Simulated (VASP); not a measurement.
**TiSi18N24 (a cell with a defect): single point with PBE**

System: TiSi18N24 (a cell with a defect).

```
Si N Ti
1.0
     7.66339    0.00000    0.00000
    -3.83169    6.63669    0.00000
     0.00000    0.00000    8.77842
Si N Ti
18 24 1
Direct
  0.22596 0.82456 0.24888
  0.40693 0.23186 0.08318
  0.82072 0.58981 0.08353
  0.17592 0.40667 0.24805
  0.59025 0.76622 0.24924
  0.76682 0.17178 0.08309
  0.23243 0.82663 0.58540
  0.40951 0.23751 0.41272
  0.82273 0.58796 0.41542
  0.17555 0.41796 0.58589
  0.58996 0.76112 0.58646
  0.76589 0.17149 0.41442
  0.22608 0.82487 0.91850
  0.41062 0.23581 0.75458
  0.82131 0.58970 0.75319
  0.17556 0.40640 0.91927
  0.58890 0.76447 0.91862
  0.76866 0.17133 0.75333
  0.33036 0.66802 0.25483
  0.66534 0.32969 0.08361
  0.96531 0.66391 0.25090
  0.29364 0.96979 0.08429
  0.66615 0.69710 0.08460
  0.33720 0.30829 0.24878
  0.02971 0.32748 0.08413
  0.69714 0.02730 0.25084
  0.33471 0.67282 0.58304
  0.66595 0.32916 0.42015
  0.96689 0.67728 0.58460
  0.27985 0.97221 0.42013
  0.67470 0.70328 0.41926
  0.32278 0.29601 0.58391
  0.03209 0.31602 0.41981
  0.72070 0.02678 0.58331
  0.32938 0.66745 0.91495
  0.66722 0.32888 0.74668
  0.96512 0.66555 0.91721
  0.28750 0.97215 0.74926
  0.66027 0.68910 0.75155
  0.33454 0.30500 0.91781
  0.03204 0.32202 0.74967
  0.69795 0.02623 0.91664
  0.02682 0.02955 0.54852
```

```json
{"Program": "VASP 6.6.1", "Task": "single point", "Functional": "PBE", "Potentials or basis": "VASP PAW PBE potentials, release 64 (Si, N, Ti_sv)", "Cutoff": "520 eV", "k mesh": "1 × 1 × 1, shifted", "Occupations": "fermi-dirac, width 0.01 eV", "Spin": "no spin polarisation", "Dipole correction": "no", "Charge": "2", "Further INCAR settings": "LREAL = Auto; ALGO = Normal; EDIFF = 1e-06; NBANDS = 129; ISYM = -1; NELECT = 202.0"}
```

| Property | Result |
| --- | --- |
| Largest force | 0.948 eV/Å |

Forces on the atoms (eV/Å):
```
Si   0.016 -0.006  0.014
Si   0.001 -0.006 -0.001
Si   0.003  0.007  0.003
Si   0.001  0.003  0.018
Si   0.002  0.031  0.009
Si   0.005  0.010  0.002
Si   0.049 -0.025  0.060
Si  -0.024 -0.002  0.048
Si   0.027  0.001  0.023
Si   0.077 -0.083  0.050
Si  -0.005  0.027  0.060
Si  -0.042  0.022  0.016
Si   0.029  0.002  0.012
Si   0.001 -0.044 -0.026
Si  -0.009  0.014  0.024
Si  -0.003  0.002  0.006
Si  -0.007  0.003  0.020
Si  -0.008  0.028  0.009
N    0.020  0.001  0.029
N   -0.003  0.009  0.008
N    0.006  0.008  0.015
N    0.007  0.008  0.031
N    0.012  0.004  0.024
N    0.002  0.003  0.016
N   -0.003  0.002  0.023
N    0.002  0.013  0.012
N    0.022 -0.035 -0.011
N   -0.030  0.025 -0.006
N    0.006  0.057  0.028
N   -0.024 -0.015  0.017
N    0.103  0.180  0.044
N    0.017 -0.035  0.013
N    0.002 -0.028  0.018
N   -0.098  0.024  0.018
N    0.013 -0.010  0.039
N   -0.005  0.027  0.010
N   -0.002  0.031  0.021
N    0.154 -0.017  0.072
N   -0.016 -0.030  0.052
N   -0.023 -0.039 -0.005
N   -0.067  0.069  0.064
N    0.019 -0.007  0.014
Ti  -0.223 -0.229 -0.893
```

Levels at points of the mesh, in eV from the Fermi level:
| k point | band 97 | band 98 | band 99 | band 100 | band 101 | band 102 | band 103 | band 104 | band 105 | band 106 |
| --- | --- | --- | --- | --- | --- | --- | --- | --- | --- | --- |
| (0.25, 0.25, 0.25) | -3.09 | -2.83 | -2.76 | -2.63 | -0.01 | 0.01 | 0.18 | 0.91 | 1.35 | 2.56 |

Run time: 8.6 min on 1 thread of Intel Xeon 8259CL, on a shared host, peak memory 0.56 GiB.

Caveat: the cell carries a net charge on a neutralising background, which shifts energy and pressure; the cell is charged against a uniform background, so pressure and absolute levels hang on convention.
